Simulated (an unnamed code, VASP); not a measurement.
# H2Os3: VASP beside the unnamed code

```
H Os
1.0
     3.44558    0.00000    0.00000
    -1.72279    2.98396    0.00000
     0.00000    0.00000    5.74166
H Os
2 3
Direct
  0.33333 0.66667 0.50000
  0.66667 0.33333 0.50000
  0.00000 0.00000 0.50000
  0.33333 0.66667 0.00000
  0.66667 0.33333 0.00000
```

Alike in both runs: task relaxation of cell and atoms; functional PBE; k mesh 6 × 6 × 4; occupations gaussian, width 0.1 eV; no spin polarisation.

```csv
,VASP,unnamed code
version,VASP 6.6.1,unnamed code
potentials or method,"VASP PAW PBE potentials, release 64 (H, Os)","scalar-relativistic, plane waves, PAW"
plane-wave cutoff (eV),600,420
valence electrons in the cell,26,50
```

VASP gave:

```
gap on the k mesh at the Fermi level, each at its own relaxed structure (eV)  : none
relaxed volume (Å³/atom)                                                      : 10.67
relaxed length of the cell vector where the two differ most in proportion (Å) : 3.412
```

Q: What did the unnamed code give for the same quantities?

A: gap on the k mesh at the Fermi level, each at its own relaxed structure (eV): none; relaxed volume (Å³/atom): 10.64; relaxed length of the cell vector where the two differ most in proportion (Å): 3.393.

A gap of «none» marks a metal or a gap that the smearing closes. VASP's potentials hold 26 valence electrons a cell and the unnamed code's 50, so a difference there can come from the potentials and not from the codes.

Neither program's run includes spin-orbit coupling.

How long it took:

|  | VASP | unnamed code |
| --- | --- | --- |
| wall time | not given | 20 s |
| run on | 1 core | 1 thread |
| processor | Intel Xeon 6975P-C (Granite Rapids) | Intel Xeon Platinum 8559C (Emerald Rapids) |
| launch command | `mpirun -np 1 vasp_std > vasp.out` | `dft run input.yaml --threads 1 --pin off --max-ram 2560MiB --backend cpu --events-out ev --progress --plain --runs-dir out` |

Each time is that of a single run on a shared host, so it is rough. The unnamed code's time covers its whole relaxation, of 16 steps. The unnamed code was a development build.
